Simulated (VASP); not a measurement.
Wanted: the native input for a VASP 6.6.1 run.

```
Task                   : single point
Functional             : r2SCAN
Potentials or basis    : VASP PAW PBE potentials, release 64 (Mg_sv, O)
Cutoff                 : 920 eV
k mesh                 : 6 × 6 × 6
Occupations            : gaussian, width 0.1 eV
Spin                   : no spin polarisation
Dipole correction      : no
Further INCAR settings : ALGO = Normal; EDIFF = 1e-06; NBANDS = 31
```

MgO2:

```
CELL_PARAMETERS angstrom
-2.23584 2.23584 2.58991
2.23584 -2.23584 2.58991
2.23584 2.23584 -2.58991
ATOMIC_POSITIONS crystal
Mg 0.25000 0.25000 0.00000
Mg 0.75000 0.75000 0.00000
O 0.11510 0.61510 0.73020
O 0.61510 0.88490 0.50000
O 0.88490 0.38490 0.26980
O 0.38490 0.11510 0.50000
```

These files were run (other wordings do the same):

POSCAR

```
MgO2
1.0
   -2.2358364300      2.2358364300      2.5899110000
    2.2358364300     -2.2358364300      2.5899110000
    2.2358364300      2.2358364300     -2.5899110000
Mg O
2 4
Direct
    0.2500000000      0.2500000000      0.0000000000
    0.7500000000      0.7500000000      0.0000000000
    0.1151000000      0.6151000000      0.7302000000
    0.6151000000      0.8849000000      0.5000000000
    0.8849000000      0.3849000000      0.2698000000
    0.3849000000      0.1151000000      0.5000000000
```

INCAR.step1

```
SYSTEM = MgO2
  ALGO = Normal
  EDIFF = 1E-5
  ENCUT = 920
  GGA = PE
  GGA_COMPAT = .False.
  ISMEAR = 0
  LASPH = .True.
  LCHARG = .False.
  LREAL = .False.
  LWAVE = .True.
  NBANDS = 31
  NELM = 120
  PREC = Accurate
  SIGMA = 0.1
```

INCAR.step2

```
SYSTEM = MgO2
  ALGO = Normal
  EDIFF = 1E-6
  ENCUT = 920
  GGA_COMPAT = .False.
  ISIF = 2
  ISMEAR = 0
  ISTART = 1
  LASPH = .True.
  LCHARG = .False.
  LMIXTAU = .True.
  LREAL = .False.
  LWAVE = .False.
  METAGGA = R2SCAN
  NBANDS = 31
  NELM = 120
  PREC = Accurate
  SIGMA = 0.1
```

KPOINTS

```
k-points
0
Gamma
  6 6 6
  0 0 0
```

Potentials or basis: VASP PAW PBE potentials, release 64 (Mg_sv, O).

Command:

```sh
$ cat potpaw_PBE.64/Mg_sv/POTCAR potpaw_PBE.64/O/POTCAR > POTCAR
$ cp INCAR.step1 INCAR
$ mpirun -np 1 vasp_std > vasp.out
$ cp INCAR.step2 INCAR
$ mpirun -np 1 vasp_std > vasp.out
```

It gave:

```json
{"Pressure": "0.2 GPa", "Largest force": "1.094 eV/Å", "Band gap on the k mesh": "3.96 eV (least direct gap 4.74 eV)"}
```

Caveat: the stress differs along the axes, from -7 to 14 GPa; the PAW data sets were made with another functional, which shifts forces and pressure a little.

It took 3.6 min on 1 thread of Intel(R) Xeon(R) Platinum 8488C (Sapphire Rapids), with other jobs on the host, peak memory 0.3 GiB.
